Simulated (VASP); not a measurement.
# SiSbS3 (Pm-3m) in VASP: a series of runs

Runs on SiSbS3. Level: PBE. Tasks: relaxation of cell and atoms, single point.

Everything below comes from runs of VASP 6.6.1. Logs are shortened: lines on timing, memory, paths and dates and some standing lists are left out, and cuts for length are marked.

**1. The cell of the first run**

Symmetry: Pm-3m, No. 221, cubic system. The conventional cell has a = 5.105 Å, b = 5.105 Å, c = 5.105 Å, α = 90.00°, β = 90.00°, γ = 90.00°. Si (site symmetry m-3m) has 12 S at 3.61 Å and 8 Sb at 4.42 Å within 4.7 Å. Within 3.4 Å of Sb (site symmetry m-3m) lie 6 S at 2.55 Å. Within 3.4 Å of S (site symmetry 4/mmm) lie 2 Sb at 2.55 Å.

The cell was generated, and may not be a known phase.

**2. Relaxation of cell and atoms, PBE**

File INCAR:

```
SYSTEM = SiSbS3
PREC = Accurate
ENCUT = 500
EDIFF = 1E-7
ISMEAR = 0
SIGMA = 0.2
LREAL = .FALSE.
LASPH = .TRUE.
NELM = 120
ALGO = Normal
ISIF = 3
LWAVE = .FALSE.
LCHARG = .FALSE.
GGA = PE
IBRION = 2
NSW = 36
EDIFFG = -0.08
GGA_COMPAT = .FALSE.
NELMIN = 4
```

File KPOINTS:

```
Automatic mesh
0
G
  3 3 3
  0 0 0
```

File POSCAR:

```
SiSbS3
1.0
    5.1052088300      0.0000000000      0.0000000000
    0.0000000000      5.1052088300      0.0000000000
    0.0000000000      0.0000000000      5.1052088300
Si Sb S
1 1 3
Direct
    0.5000000000      0.5000000000      0.5000000000
    0.0000000000      0.0000000000      0.0000000000
    0.5000000000      0.0000000000      0.0000000000
    0.0000000000      0.0000000000      0.5000000000
    0.0000000000      0.5000000000      0.0000000000
```

Potentials or basis: VASP PAW PBE potentials, release 64 (Si, Sb, S).

Started as:

```bash
$ cat potpaw_PBE.64/Si/POTCAR potpaw_PBE.64/Sb/POTCAR potpaw_PBE.64/S/POTCAR > POTCAR
$ mpirun -np 1 vasp_std > vasp.out
```

OUTCAR:

```text
SYSTEM = SiSbS3
   PREC = Accurate
   ENCUT = 500
   EDIFF = 1E-7
   ISMEAR = 0
   LREAL = .FALSE.
   LASPH = .TRUE.
   NELM = 120
   ISIF = 3
   GGA = PE
   IBRION = 2
   NSW = 36
   EDIFFG = -0.08
   NELMIN = 4

 ion  position               nearest neighbor table
   1  0.500  0.500  0.500-
   2  0.000  0.000  0.000-   3 2.55   4 2.55   5 2.55   4 2.55   5 2.55   3 2.55
   3  0.500  0.000  0.000-   2 2.55   2 2.55
   4  0.000  0.000  0.500-   2 2.55   2 2.55
   5  0.000  0.500  0.000-   2 2.55   2 2.55

  LATTYP: Found a simple cubic cell.
 ALAT       =     5.1052088300

  Lattice vectors:

 A1 = (   5.1052088300,   0.0000000000,   0.0000000000)
 A2 = (   0.0000000000,   5.1052088300,   0.0000000000)
 A3 = (   0.0000000000,   0.0000000000,   5.1052088300)

Analysis of symmetry for initial positions (statically):
=====================================================================
 Subroutine PRICEL returns:
 Original cell was already a primitive cell.

 Routine SETGRP: Setting up the symmetry group for a
 simple cubic supercell.

 Subroutine GETGRP returns: Found 48 space group operations
 (whereof 48 operations were pure point group operations)
 out of a pool of 48 trial point group operations.

The static configuration has the point symmetry O_h .

Analysis of symmetry for dynamics (positions and initial velocities):
=====================================================================
 Subroutine PRICEL returns:
 Original cell was already a primitive cell.

 Routine SETGRP: Setting up the symmetry group for a
 simple cubic supercell.

 Subroutine GETGRP returns: Found 48 space group operations
 (whereof 48 operations were pure point group operations)
 out of a pool of 48 trial point group operations.

The dynamic configuration has the point symmetry O_h .

 Subroutine INISYM returns: Found 48 space group operations
 (whereof 48 operations are pure point group operations),
 and found     1 'primitive' translations

----------------------------------------------------------------------------------------

                                     Primitive cell

  volume of cell :     133.0579

  direct lattice vectors                    reciprocal lattice vectors
     5.105208830  0.000000000  0.000000000     0.195878373  0.000000000  0.000000000
     0.000000000  5.105208830  0.000000000     0.000000000  0.195878373  0.000000000
     0.000000000  0.000000000  5.105208830     0.000000000  0.000000000  0.195878373

  length of vectors
     5.105208830  5.105208830  5.105208830     0.195878373  0.195878373  0.195878373

  position of ions in fractional coordinates (direct lattice)
     0.500000000  0.500000000  0.500000000
     0.000000000  0.000000000  0.000000000
     0.500000000  0.000000000  0.000000000
     0.000000000  0.000000000  0.500000000
     0.000000000  0.500000000  0.000000000

  ion indices of the primitive-cell ions
   primitive index   ion index
                 1           1
                 2           2
                 3           3
                 4           4
                 5           5

----------------------------------------------------------------------------------------

 KPOINTS: Automatic mesh

Automatic generation of k-mesh.
 Grid dimensions read from file:
 generate k-points for:    3    3    3

[... 45 lines left out ...]
   NSW    =     36    number of steps for IOM
   IBRION =      2    ionic relax: 0-MD 1-quasi-New 2-CG
   NFREE  =      1    steps in history (QN), initial steepest desc. (CG)
   ISIF   =      3    stress and relaxation
   ISYM   =      2    0-nonsym 1-usesym 2-fastsym
   POTIM  = 0.5000    time-step for ionic-motion
   TEBEG  =    0.0;   TEEND  =   0.0 temperature during run
   PSTRESS=    0.0 pullay stress
   NELECT =      27.0000    total number of electrons
   NUPDOWN=      -1.0000    fix difference up-down
   EMIN   =  10.00;   EMAX   =-10.00  energy-range for DOS
   EFERMI =   0.00;   METHOD = LEGACY
   ISMEAR =     0;   SIGMA  =   0.20  broadening in eV -4-tet -1-fermi 0-gaus
   EFERMI_NEDOS =   21; number of points for ismear=-14 and -15
   IALGO  =     38    algorithm
   IMIX   =      4    mixing-type and parameters
     AMIX     =   0.40;   BMIX     =  1.00
     AMIX_MAG =   1.60;   BMIX_MAG =  1.00
  volume/ion in A,a.u.               =      26.61       179.58
  Fermi-wavevector in a.u.,A,eV,Ry     =   0.962017  1.817948 12.591865  0.925476
  Thomas-Fermi vector in A             =   2.091439
   LORBIT       =      0    0 simple, 1 ext, 2 COOP (PROOUT), +10 PAW based schemes
   GGA     = PE    functional components
   LHFCALC =     F    Hartree Fock is set to
   AEXX    =    0.0000 exact exchange contribution
   IVDW    =     0    specifies the selected vdW correction
   LEPSILON=     F    determine dielectric tensor
   LRPA    =     F    only Hartree local field effects (RPA)
 conjugate gradient relaxation of ions
 non-spin polarized calculation
 Gauss-broadening in eV      SIGMA  =   0.20
  energy-cutoff  :      500.00
  volume of cell :      133.06
 maximum number of plane-waves:      3407
 NGX is ok and might be reduce to    40
   NGX = 19   NGY = 19   NGZ = 19

--------------------------------------- Ionic step        1  -------------------------------------------

 number of electron      26.9999992 magnetization

 Free energy of the ion-electron system (eV)
  ---------------------------------------------------
  ext. energy  EPLUGINS =         0.00000000
  ---------------------------------------------------
  free energy    TOTEN  =       -18.21265368 eV

  energy without entropy =      -18.03749044  energy(sigma->0) =      -18.12507206

------------------------ aborting loop because EDIFF is reached ----------------------------------------

  FORCE on cell =-STRESS in cart. coord.  units (eV):
  Direction    XX          YY          ZZ          XY          YZ          ZX
  --------------------------------------------------------------------------------------
  -------------------------------------------------------------------------------------
  Total       -1.5992412     -1.5992412     -1.5992412      0.0000000      0.0000000      0.0000000
  in kB      -19.2567955    -19.2567955    -19.2567955      0.0000000      0.0000000      0.0000000
  external PRESSURE =     -19.2567955 kB  Pullay stress =       0.0000000 kB

 VOLUME and BASIS-vectors are now :
 -----------------------------------------------------------------------------
  energy-cutoff  :      500.00
  volume of cell :      133.06
      direct lattice vectors                 reciprocal lattice vectors
     5.105208830  0.000000000  0.000000000     0.195878373  0.000000000  0.000000000
     0.000000000  5.105208830  0.000000000     0.000000000  0.195878373  0.000000000
     0.000000000  0.000000000  5.105208830     0.000000000  0.000000000  0.195878373

 POSITION                                       TOTAL-FORCE (eV/Angst)
 -----------------------------------------------------------------------------------
      2.55260      2.55260      2.55260         0.000000      0.000000      0.000000
      0.00000      0.00000      0.00000         0.000000      0.000000      0.000000
      2.55260      0.00000      0.00000         0.000000      0.000000      0.000000
      0.00000      0.00000      2.55260         0.000000      0.000000      0.000000
      0.00000      2.55260      0.00000         0.000000      0.000000      0.000000
 -----------------------------------------------------------------------------------
    total drift:                                0.000000      0.000000     -0.000000

  FREE ENERGIE OF THE ION-ELECTRON SYSTEM (eV)
  ---------------------------------------------------
  free  energy   TOTEN  =       -18.2126536843 eV

  energy  without entropy=      -18.0374904398  energy(sigma->0) =      -18.12507206

--------------------------------------- Ionic step        2  -------------------------------------------

 number of electron      27.0000001 magnetization

 Free energy of the ion-electron system (eV)
  ---------------------------------------------------
  ext. energy  EPLUGINS =         0.00000000
  ---------------------------------------------------
  free energy    TOTEN  =       -18.25175140 eV

  energy without entropy =      -18.08230586  energy(sigma->0) =      -18.16702863

 E-fermi :   3.6502     XC(G=0):  -9.0184

 val. band max:        3.6291141594   @ k =   0.3333   0.3333   0.3333
 cond. band min:       4.4546434053   @ k =   0.3333   0.0000   0.0000
 fundamental gap:      0.8255292459
 Fermi energy:         3.6502236999

 k-point     1 :       0.0000    0.0000    0.0000
  band No.  band energies     occupation
      1     -10.3616      2.00000
      2      -7.4901      2.00000
      3      -7.4901      2.00000
      4      -3.0568      2.00000
      5      -1.8773      2.00000
      6      -1.8773      2.00000
[... 57 lines left out ...]
      4      -5.8229      2.00000
      5      -3.0153      2.00000
      6       0.4870      2.00000
[... 9 lines left out ...]
     16       5.5810      0.00000
     17       5.5810      0.00000

------------------------ aborting loop because EDIFF is reached ----------------------------------------

  FORCE on cell =-STRESS in cart. coord.  units (eV):
  Direction    XX          YY          ZZ          XY          YZ          ZX
  --------------------------------------------------------------------------------------
  -------------------------------------------------------------------------------------
  Total       -0.0492736     -0.0492736     -0.0492736     -0.0000000     -0.0000000      0.0000000
  in kB       -0.6216481     -0.6216481     -0.6216481     -0.0000000     -0.0000000      0.0000000
  external PRESSURE =      -0.6216481 kB  Pullay stress =       0.0000000 kB

 VOLUME and BASIS-vectors are now :
 -----------------------------------------------------------------------------
  energy-cutoff  :      500.00
  volume of cell :      126.99
      direct lattice vectors                 reciprocal lattice vectors
     5.026433783  0.000000000  0.000000000     0.198948209 -0.000000000 -0.000000000
     0.000000000  5.026433783 -0.000000000    -0.000000000  0.198948209 -0.000000000
     0.000000000  0.000000000  5.026433783    -0.000000000  0.000000000  0.198948209

 POSITION                                       TOTAL-FORCE (eV/Angst)
 -----------------------------------------------------------------------------------
      2.51322      2.51322      2.51322         0.000000     -0.000000      0.000000
      0.00000      0.00000      0.00000        -0.000000     -0.000000      0.000000
      2.51322      0.00000      0.00000        -0.000000     -0.000000      0.000000
      0.00000      0.00000      2.51322        -0.000000      0.000000      0.000000
      0.00000      2.51322     -0.00000        -0.000000     -0.000000      0.000000
 -----------------------------------------------------------------------------------
    total drift:                                0.000000      0.000000     -0.000000

  FREE ENERGIE OF THE ION-ELECTRON SYSTEM (eV)
  ---------------------------------------------------
  free  energy   TOTEN  =       -18.2517513996 eV

  energy  without entropy=      -18.0823058574  energy(sigma->0) =      -18.16702863

 reached required accuracy - stopping structural energy minimisation
```

Wall time 20 s (1 thread of Intel Xeon 8481C, shared host); peak memory 0.24 GiB.

Results:

| Quantity | Value |
| --- | --- |
| Free energy | -18.2518 eV |
| Relaxed volume | 25.40 Å³/atom |
| Relaxed cell | a = 5.026 Å, b = 5.026 Å, c = 5.026 Å, α = 90.00°, β = 90.00°, γ = 90.00° |
| Space group after relaxing (to 0.1 Å) | Pm-3m (No. 221) |
| Energy gained by relaxing | 7.8 meV/atom |
| Ionic steps | 2 |
| Pressure after relaxing | -0.1 GPa |
| Band gap on the k mesh | zero (an odd number of electrons rules out a gap without spin polarisation) |

Step by step:
| step | energy change (eV) | largest force (eV/Å) | pressure (GPa) | volume (Å³) |
| --- | --- | --- | --- | --- |
| 1 | 0.0000 | 0.0000 | -1.93 | 133.06 |
| 2 | -0.0391 | 0.0000 | -0.06 | 126.99 |

Final structure:
```yaml
crystal:
  lattice:
    - [5.02643, 0.00000, 0.00000]
    - [0.00000, 5.02643, 0.00000]
    - [0.00000, 0.00000, 5.02643]
  atoms:
    - { symbol: Si, position: [0.50000, 0.50000, 0.50000] }
    - { symbol: Sb, position: [0.00000, 0.00000, 0.00000] }
    - { symbol: S, position: [0.50000, 0.00000, 0.00000] }
    - { symbol: S, position: [0.00000, 0.00000, 0.50000] }
    - { symbol: S, position: [0.00000, 0.50000, 0.00000] }
```

Caveat: the k points lie up to 0.42 Å⁻¹ apart in the final cell, too coarse for converged energies and pressures of a metal; spin-orbit coupling is left out, which moves the levels of the heavy elements; an odd number of electrons without spin polarisation forces a metal; a magnetic or distorted state may lie lower.

**3. Single point, PBE**

This run uses another cell than the first one, of 25.62 Å³/atom.

File INCAR:

```
PREC     = Accurate       # precision mode
ENCUT    = 500            # plane-wave cutoff, eV
EDIFF    = 1E-6           # SCF threshold, eV
ISMEAR   = 0              # smearing method
SIGMA    = 0.2            # smearing width, eV
LREAL    = F              # projectors in reciprocal space
LASPH    = T              # aspherical terms in the spheres
NELM     = 120            # most SCF steps
ALGO     = Normal         # electronic algorithm
ISIF     = 2              # what is computed and relaxed
LWAVE    = F              # write WAVECAR
LCHARG   = F              # write CHGCAR
GGA      = PE             # functional
NBANDS   = 22             # bands
GGA_COMPAT= F
```

File KPOINTS:

```
Automatic mesh
0
Gamma
  3 3 3
```

POSCAR: that of step 2 with these lines changed.

```diff
@@ -2,5 +2,5 @@
 1.0
-    5.1052088300      0.0000000000      0.0000000000
-    0.0000000000      5.1052088300      0.0000000000
-    0.0000000000      0.0000000000      5.1052088300
+    5.0407281774      0.0000000000      0.0000000000
+    0.0000000000      5.0407281774      0.0000000000
+    0.0000000000      0.0000000000      5.0407281774
 Si Sb S
```

Potentials or basis: VASP PAW PBE potentials, release 64 (Si, Sb, S).

Started as:

```bash
$ cat potpaw_PBE.64/Si/POTCAR potpaw_PBE.64/Sb/POTCAR potpaw_PBE.64/S/POTCAR > POTCAR
$ mpirun -np 1 vasp_std > vasp.out
```

It took 14 s on 1 thread of Intel Xeon 8481C, shared host; peak memory 0.24 GiB.

Results (log left out):

- Free energy: -18.2491 eV
- Pressure: -0.4 GPa
- Band gap on the k mesh: zero (an odd number of electrons rules out a gap without spin polarisation)

Levels at points of the mesh, in eV from the Fermi level:
```
           k point  band 10  band 11  band 12  band 13  band 14  band 15  band 16  band 17  band 18  band 19
(0.00, 0.00, 0.00)    -1.29    -1.29    -0.79    -0.79    -0.79     2.07     2.07     2.07     5.39     5.39
```

Caveat: the k points lie up to 0.42 Å⁻¹ apart, too coarse for converged energies and pressures of a metal; spin-orbit coupling is left out, which moves the levels of the heavy elements; an odd number of electrons without spin polarisation forces a metal; a magnetic or distorted state may lie lower.

**4. Relaxation of cell and atoms, PBE**

This run uses another cell than the first one, of 24.96 Å³/atom.

File INCAR:

```
  PREC = Accurate
  ENCUT = 500
  EDIFF = 1E-7
  ISMEAR = 0
  SIGMA = 0.2
  LREAL = F
  LASPH = T
  NELM = 120
  ALGO = Normal
  ISIF = 3
  LWAVE = F
  LCHARG = F
  GGA = PE
  IBRION = 2
  NSW = 36
  EDIFFG = -0.08
  GGA_COMPAT = F
  NELMIN = 4
```

File KPOINTS:

```
regular mesh
0
Gamma
  3 3 3
```

File POSCAR:

```
SiSbS3
1.0
    4.9973534000      0.0000000000      0.0000000000
    0.0000000000      4.9973534000      0.0000000000
    0.0000000000      0.0000000000      4.9973534000
Si Sb S
1 1 3
Direct
    0.0000000000      0.0000000000      0.0000000000
    0.5000000000      0.5000000000      0.5000000000
    0.0000000000      0.5000000000      0.5000000000
    0.5000000000      0.0000000000      0.5000000000
    0.5000000000      0.5000000000      0.0000000000
```

Started as:

```bash
$ cat potpaw_PBE.64/Si/POTCAR potpaw_PBE.64/Sb/POTCAR potpaw_PBE.64/S/POTCAR > POTCAR
$ mpirun -np 1 vasp_std > vasp.out
```

It took 22 s on 1 thread of Intel Xeon 8481C, shared host; peak memory 0.21 GiB.

It converged, with:

- Free energy: -18.2503 eV
- Relaxed volume: 25.37 Å³/atom
- Relaxed cell: a = 5.025 Å, b = 5.025 Å, c = 5.025 Å, α = 90.00°, β = 90.00°, γ = 90.00°
- Space group after relaxing (to 0.1 Å): Pm-3m (No. 221)
- Energy gained by relaxing: 0.9 meV/atom
- Ionic steps: 2
- Pressure after relaxing: 0.0 GPa
- Band gap on the k mesh: zero (an odd number of electrons rules out a gap without spin polarisation)

The path:
```
step  energy change (eV)  largest force (eV/Å)  pressure (GPa)  volume (Å³)
   1              0.0000                0.0000            0.73       124.80
   2             -0.0045                0.0000           -0.02       126.87
```

Final structure:
```xyz
5
Lattice="5.0248 0.0000 0.0000 0.0000 5.0248 0.0000 0.0000 0.0000 5.0248" Properties=species:S:1:pos:R:3 pbc="T T T"
Si    0.0000    0.0000    0.0000
Sb    2.5124    2.5124    2.5124
S     0.0000    2.5124    2.5124
S     2.5124    0.0000    2.5124
S     2.5124    2.5124    0.0000
```

Levels at points of the mesh, in eV from the Fermi level:
```csv
k point,band 10,band 11,band 12,band 13,band 14,band 15,band 16,band 17
"(0.00, 0.00, 0.00)",-1.31,-1.31,-0.80,-0.80,-0.80,2.10,2.10,2.10
```

Caveat: the k points lie up to 0.42 Å⁻¹ apart in the final cell, too coarse for converged energies and pressures of a metal; spin-orbit coupling is left out, which moves the levels of the heavy elements; an odd number of electrons without spin polarisation forces a metal; a magnetic or distorted state may lie lower.

**5. Single point, PBE**

This run uses another cell than the first one, of 24.96 Å³/atom.

File INCAR:

```
SYSTEM = SiSbS3
PREC = Accurate
ENCUT = 500
EDIFF = 1E-6
ISMEAR = 0
SIGMA = 0.2
LREAL = .False.
LASPH = .True.
NELM = 120
ALGO = Normal
ISIF = 2
LWAVE = .False.
LCHARG = .False.
GGA = PE
NBANDS = 22
GGA_COMPAT = .False.
```

File KPOINTS:

```
regular mesh
0
Gamma
  3 3 3
  0 0 0
```

POSCAR is that of step 4.

Started as:

```bash
$ cat potpaw_PBE.64/Si/POTCAR potpaw_PBE.64/Sb/POTCAR potpaw_PBE.64/S/POTCAR > POTCAR
$ mpirun -np 1 vasp_std > vasp.out
```

It took 9.6 s on 1 thread of Intel Xeon 8481C, shared host; peak memory 0.2 GiB.

It converged, with:

```
Free energy            : -18.2459 eV
Pressure               : 0.7 GPa
Band gap on the k mesh : zero (an odd number of electrons rules out a gap without spin polarisation)
```

Levels at points of the mesh, in eV from the Fermi level:
| k point | band 10 | band 11 | band 12 | band 13 | band 14 | band 15 | band 16 | band 17 | band 18 | band 19 |
| --- | --- | --- | --- | --- | --- | --- | --- | --- | --- | --- |
| (0.00, 0.00, 0.00) | -1.35 | -1.35 | -0.83 | -0.83 | -0.83 | 2.14 | 2.14 | 2.14 | 5.31 | 5.31 |

Caveat: the k points lie up to 0.42 Å⁻¹ apart, too coarse for converged energies and pressures of a metal; spin-orbit coupling is left out, which moves the levels of the heavy elements; an odd number of electrons without spin polarisation forces a metal; a magnetic or distorted state may lie lower.

[end of part 1 of 2]

The gap in the log of VASP goes by the Fermi energy; the results here count the filled bands.